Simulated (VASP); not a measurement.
# IrS (P1) in VASP: single point with r2SCAN

Aim: the single point of IrS with r2SCAN.

Everything below comes from runs of VASP 6.6.1. Logs are shortened: lines on timing, memory, paths and dates and some standing lists are left out, and cuts for length are marked.

### Step 1. The cell of the first run

The typed cell holds 2 atoms: a = 3.490 Å, b = 3.531 Å, c = 3.537 Å, α = 59.82°, β = 59.73°, γ = 60.34°.

### Step 2. Single point, r2SCAN (atoms moved at random and the cell strained at random)

POSCAR

```
IrS
1.0
    0.0140618715      2.4804523773      2.4552838385
    2.5144313161     -0.0091232306      2.4784689406
    2.5062186299      2.4954247933     -0.0009105445
Ir S
1 1
Direct
    0.4936885531      0.5202252646      0.4835610844
    0.0063114469     -0.0202252646      0.0164389156
```

INCAR.step1

```
SYSTEM = IrS
ALGO = Normal
EDIFF = 1E-4
ENCUT = 520
GGA = PE
ISMEAR = 0
LASPH = .TRUE.
LCHARG = .FALSE.
LREAL = .FALSE.
LWAVE = .TRUE.
NBANDS = 14
NELM = 60
PREC = Accurate
SIGMA = 0.05
```

INCAR.step2

```
SYSTEM = IrS
ALGO = Normal
EDIFF = 1E-6
ENCUT = 520
ISIF = 2
ISMEAR = 0
ISTART = 1
LASPH = .TRUE.
LCHARG = .FALSE.
LMIXTAU = .TRUE.
LREAL = .FALSE.
LWAVE = .FALSE.
METAGGA = R2SCAN
NBANDS = 14
NELM = 60
PREC = Accurate
SIGMA = 0.05
```

KPOINTS

```
k-points
0
G
  12 12 12
  0 0 0
```

Potentials or basis: VASP PAW PBE potentials, release 64 (Ir, S).

The run is started by

```sh
$ cat potpaw_PBE.64/Ir/POTCAR potpaw_PBE.64/S/POTCAR > POTCAR
$ cp INCAR.step1 INCAR
$ mpirun -np 1 vasp_std > vasp.out
$ cp INCAR.step2 INCAR
$ mpirun -np 1 vasp_std > vasp.out
```

OUTCAR:

```text
SYSTEM = IrS
   EDIFF = 1E-6
   ENCUT = 520
   ISIF = 2
   ISMEAR = 0
   ISTART = 1
   LASPH = .TRUE.
   LREAL = .FALSE.
   METAGGA = R2SCAN
   NELM = 60
   PREC = Accurate

 ion  position               nearest neighbor table
   1  0.494  0.520  0.484-   2 2.38   2 2.40   2 2.49   2 2.53   2 2.54   2 2.61
   2  0.006  0.980  0.016-   1 2.38   1 2.40   1 2.49   1 2.53   1 2.54   1 2.61

  LATTYP: Found a triclinic cell.
 ALAT       =     9.3477058796
 B/A-ratio  =     0.3783499802
 C/A-ratio  =     0.5279126758
 COS(alpha) =     0.0005040554
 COS(beta)  =     0.2669271413
 COS(gamma) =     0.9451927759

  Lattice vectors:

 A1 = (   5.0042245736,   7.4953976105,  -2.4812005741)
 A2 = (   2.5062186299,   2.4954247933,  -0.0009105445)
 A3 = (  -0.0222745577,   0.0240956466,  -4.9346633236)

Analysis of symmetry for initial positions (statically):
=====================================================================
 Subroutine PRICEL returns:
 Original cell was already a primitive cell.

 Routine SETGRP: Setting up the symmetry group for a
 triclinic supercell.

 Subroutine GETGRP returns: Found  1 space group operations
 (whereof  1 operations were pure point group operations)
 out of a pool of  2 trial point group operations.

The static configuration has the point symmetry C_1 .

Analysis of symmetry for dynamics (positions and initial velocities):
=====================================================================
 Subroutine PRICEL returns:
 Original cell was already a primitive cell.

 Routine SETGRP: Setting up the symmetry group for a
 triclinic supercell.

 Subroutine GETGRP returns: Found  1 space group operations
 (whereof  1 operations were pure point group operations)
 out of a pool of  2 trial point group operations.

The dynamic configuration has the point symmetry C_1 .

 Subroutine INISYM returns: Found  1 space group operations
 (whereof  1 operations are pure point group operations),
 and found     1 'primitive' translations

----------------------------------------------------------------------------------------

                                     Primitive cell

  volume of cell :      30.7882

  direct lattice vectors                    reciprocal lattice vectors
     0.014061871  2.480452377  2.455283839    -0.200882627  0.201826169  0.204540338
     2.514431316 -0.009123231  2.478468941     0.199077074 -0.199864913  0.200773529
     2.506218630  2.495424793 -0.000910544     0.200405164  0.199387450 -0.202579082

  length of vectors
     3.490166251  3.530616995  3.536704334     0.350605736  0.346247996  0.347787104

  position of ions in fractional coordinates (direct lattice)
     0.493688553  0.520225265  0.483561084
     0.006311447  0.979774735  0.016438916

  ion indices of the primitive-cell ions
   primitive index   ion index
                 1           1
                 2           2

----------------------------------------------------------------------------------------

 KPOINTS: k-points

Automatic generation of k-mesh.
 Grid dimensions read from file:
 generate k-points for:   12   12   12

 Generating k-lattice:

  Cartesian coordinates                     Fractional coordinates (reciprocal lattice)
    -0.016740219  0.016818847  0.017045028     0.083333333 -0.000000000 -0.000000000
     0.016589756 -0.016655409  0.016731127     0.000000000  0.083333333  0.000000000
     0.016700430  0.016615621 -0.016881590     0.000000000  0.000000000  0.083333333

  Length of vectors
     0.029217145  0.028854000  0.028982259

  Shift w.r.t. Gamma in fractional coordinates (k-lattice)
     0.000000000  0.000000000  0.000000000

 Subroutine IBZKPT returns following result:
 ===========================================

 Found    868 irreducible k-points:

 Following reciprocal coordinates:
            Coordinates               Weight
  0.000000  0.000000  0.000000      1.000000
  0.083333 -0.000000 -0.000000      2.000000
  0.166667 -0.000000 -0.000000      2.000000
  0.250000 -0.000000  0.000000      2.000000
  0.333333  0.000000  0.000000      2.000000
  0.416667 -0.000000 -0.000000      2.000000
[... 16 lines left out ...]
  0.250000  0.166667  0.000000      2.000000
  0.333333  0.166667  0.000000      2.000000
 [... further k-points ...]
   k-points           NKPTS =    868   k-points in BZ     NKDIM =    868   number of bands    NBANDS=     14
   number of dos      NEDOS =    301   number of ions     NIONS =      2
   total plane-waves  NPLWV =  21952
   dimension x,y,z NGX =    28 NGY =   28 NGZ =   28
   dimension x,y,z NGXF=    56 NGYF=   56 NGZF=   56
   ions per type =               1   1
   NGX,Y,Z   is equivalent  to a cutoff of  13.34, 13.18, 13.16 a.u.
   NGXF,Y,Z  is equivalent  to a cutoff of  26.67, 26.37, 26.32 a.u.
 SYSTEM =  IrS
   PREC   = accura    normal or accurate (medium, high low for compatibility)
   ISTART =      1    job   : 0-new  1-cont  2-samecut
   ICHARG =      0    charge: 1-file 2-atom 10-const
   ISPIN  =      1    spin polarized calculation?
   LNONCOLLINEAR =      F non collinear calculations
   LSORBIT =      F    spin-orbit coupling
   LASPH  =      T    aspherical Exc in radial PAW
   ENCUT  =  520.0 eV  38.22 Ry    6.18 a.u.   6.49  6.56  6.58*2*pi/ulx,y,z
   NELM   =     60;   NELMIN=  2; NELMDL=  0     # of ELM steps
   EDIFF  = 0.1E-05   stopping-criterion for ELM
   LREAL  =      F    real-space projection
   EDIFFG = 0.1E-04   stopping-criterion for IOM
   NSW    =      0    number of steps for IOM
   IBRION =     -1    ionic relax: 0-MD 1-quasi-New 2-CG
   NFREE  =      0    steps in history (QN), initial steepest desc. (CG)
   ISIF   =      2    stress and relaxation
   ISYM   =      2    0-nonsym 1-usesym 2-fastsym
   POTIM  = 0.5000    time-step for ionic-motion
   TEBEG  =    0.0;   TEEND  =   0.0 temperature during run
   PSTRESS=    0.0 pullay stress
   NELECT =      15.0000    total number of electrons
   NUPDOWN=      -1.0000    fix difference up-down
   EMIN   =  10.00;   EMAX   =-10.00  energy-range for DOS
   EFERMI =   0.00;   METHOD = LEGACY
   ISMEAR =     0;   SIGMA  =   0.05  broadening in eV -4-tet -1-fermi 0-gaus
   EFERMI_NEDOS =   21; number of points for ismear=-14 and -15
   IALGO  =     38    algorithm
   IMIX   =      4    mixing-type and parameters
     AMIX     =   0.40;   BMIX     =  1.00
     AMIX_MAG =   1.60;   BMIX_MAG =  1.00
  volume/ion in A,a.u.               =      15.39       103.88
  Fermi-wavevector in a.u.,A,eV,Ry     =   1.288181  2.434309 22.577650  1.659410
  Thomas-Fermi vector in A             =   2.420150
   LORBIT       =      0    0 simple, 1 ext, 2 COOP (PROOUT), +10 PAW based schemes
   METAGGA = R2SCAN    functional components
   LHFCALC =     F    Hartree Fock is set to
   AEXX    =    0.0000 exact exchange contribution
   IVDW    =     0    specifies the selected vdW correction
   LEPSILON=     F    determine dielectric tensor
   LRPA    =     F    only Hartree local field effects (RPA)
 non-spin polarized calculation
 Gauss-broadening in eV      SIGMA  =   0.05
  energy-cutoff  :      520.00
  volume of cell :       30.79
 maximum number of plane-waves:       865
 NGX is ok and might be reduce to    28
   NGX = 13   NGY = 13   NGZ = 13

 number of electron      15.0000000 magnetization

 Free energy of the ion-electron system (eV)
  ---------------------------------------------------
  ext. energy  EPLUGINS =         0.00000000
  ---------------------------------------------------
  free energy    TOTEN  =       -59.70256006 eV

  energy without entropy =      -59.70063296  energy(sigma->0) =      -59.70159651

 E-fermi :   8.5294     XC(G=0): -13.0208

 val. band max:        8.5272310320   @ k =   0.0000  -0.2500   0.1667
 cond. band min:       8.5313723872   @ k =  -0.1667   0.2500   0.1667
 fundamental gap:      0.0041413553
 Fermi energy:         8.5294305335

 k-point     1 :       0.0000    0.0000    0.0000
  band No.  band energies     occupation
      1      -8.2943      2.00000
      2       4.7501      2.00000
      3       4.8893      2.00000
      4       4.9855      2.00000
      5       5.3913      2.00000
      6       5.5719      2.00000
      7       6.4636      2.00000
      8       6.5687      2.00000
      9       6.8097      2.00000
     10      11.4397      0.00000
     11      19.3117      0.00000
     12      21.2702      0.00000
     13      21.3197      0.00000
     14      21.6153      0.00000

 k-point     2 :       0.0833   -0.0000   -0.0000
  band No.  band energies     occupation
      1      -8.1908      2.00000
      2       4.0602      2.00000
      3       4.4963      2.00000
      4       4.9609      2.00000
      5       5.3646      2.00000
      6       5.4774      2.00000
      7       6.1922      2.00000
      8       7.2865      2.00000
      9       7.5708      2.00000
     10      11.9807      0.00000
     11      19.1686      0.00000
     12      20.6107      0.00000
     13      20.9946      0.00000
     14      21.8400      0.00000

 k-point     3 :       0.1667   -0.0000   -0.0000
  band No.  band energies     occupation
      1      -7.8912      2.00000
      2       3.0667      2.00000
      3       3.7017      2.00000
      4       4.0035      2.00000
      5       5.6078      2.00000
      6       5.7145      2.00000
      7       6.3879      2.00000
      8       8.5060      1.49282
      9       8.6958      0.00000
     10      13.1554      0.00000
     11      18.2288      0.00000
     12      19.8075      0.00000
     13      19.9804      0.00000
     14      21.9921      0.00000
[... 324 lines left out ...]
 k-point    23 :       0.2500    0.1667    0.0000
  band No.  band energies     occupation
      1      -7.4755      2.00000
      2       1.7074      2.00000
      3       3.6551      2.00000
      4       3.9628      2.00000
      5       5.1946      2.00000
      6       6.0723      2.00000
      7       7.3460      2.00000
      8       8.1351      2.00000
      9       9.3144      0.00000
     10      15.1716      0.00000
     11      17.0830      0.00000
     12      18.5513      0.00000
     13      19.1051      0.00000
     14      20.0818      0.00000

 k-point    24 :       0.3333    0.1667    0.0000
  band No.  band energies     occupation
      1      -7.0641      2.00000
      2       1.1208      2.00000
      3       2.9060      2.00000
      4       3.3410      2.00000
      5       5.5054      2.00000
      6       6.5930      2.00000
      7       7.4438      2.00000
      8       8.8634      0.00000
      9      10.3798      0.00000
     10      14.7278      0.00000
     11      16.0572      0.00000
     12      18.3348      0.00000
     13      18.6219      0.00000
     14      21.0424      0.00000

 [... further k-points ...]
[... 5 lines left out ...]
  --------------------------------------------------------------------------------------
  -------------------------------------------------------------------------------------
  Total       -1.2889869     -0.4503927     -0.4660785     -0.0392038     -0.0395655     -0.0323509
  in kB      -67.0770680    -23.4378038    -24.2540692     -2.0401092     -2.0589309     -1.6834958
  external PRESSURE =     -38.2563137 kB  Pullay stress =       0.0000000 kB

 VOLUME and BASIS-vectors are now :
 -----------------------------------------------------------------------------
  energy-cutoff  :      520.00
  volume of cell :       30.79
      direct lattice vectors                 reciprocal lattice vectors
     0.014061871  2.480452377  2.455283839    -0.200882627  0.201826169  0.204540338
     2.514431316 -0.009123231  2.478468941     0.199077074 -0.199864913  0.200773529
     2.506218630  2.495424793 -0.000910544     0.200405164  0.199387450 -0.202579082

 POSITION                                       TOTAL-FORCE (eV/Angst)
 -----------------------------------------------------------------------------------
      2.52692      2.42652      2.50107         0.030276     -0.136851     -0.010372
      2.50486      0.04774      2.44382        -0.030276      0.136851      0.010372
 -----------------------------------------------------------------------------------
    total drift:                               -0.000029      0.000277     -0.000220

  FREE ENERGIE OF THE ION-ELECTRON SYSTEM (eV)
  ---------------------------------------------------
  free  energy   TOTEN  =       -59.7025600598 eV

  energy  without entropy=      -59.7006329585  energy(sigma->0) =      -59.70159651
```

Wall time 37 min (1 thread of Oxide Virtual Turin-like, shared host); peak memory 0.47 GiB.

What came out:

- Free energy: -59.7026 eV
- Pressure: -3.8 GPa
- Largest force: 0.141 eV/Å

Forces in eV/Å, atoms in the order of the input:
```
Ir   0.030 -0.137 -0.010
S   -0.030  0.137  0.010
```

Caveat: the cell differs from its parent crystal (atoms moved at random and the cell strained at random); the PAW data sets were made with another functional, which shifts forces and pressure a little; spin-orbit coupling is left out, which moves the levels of the heavy elements.
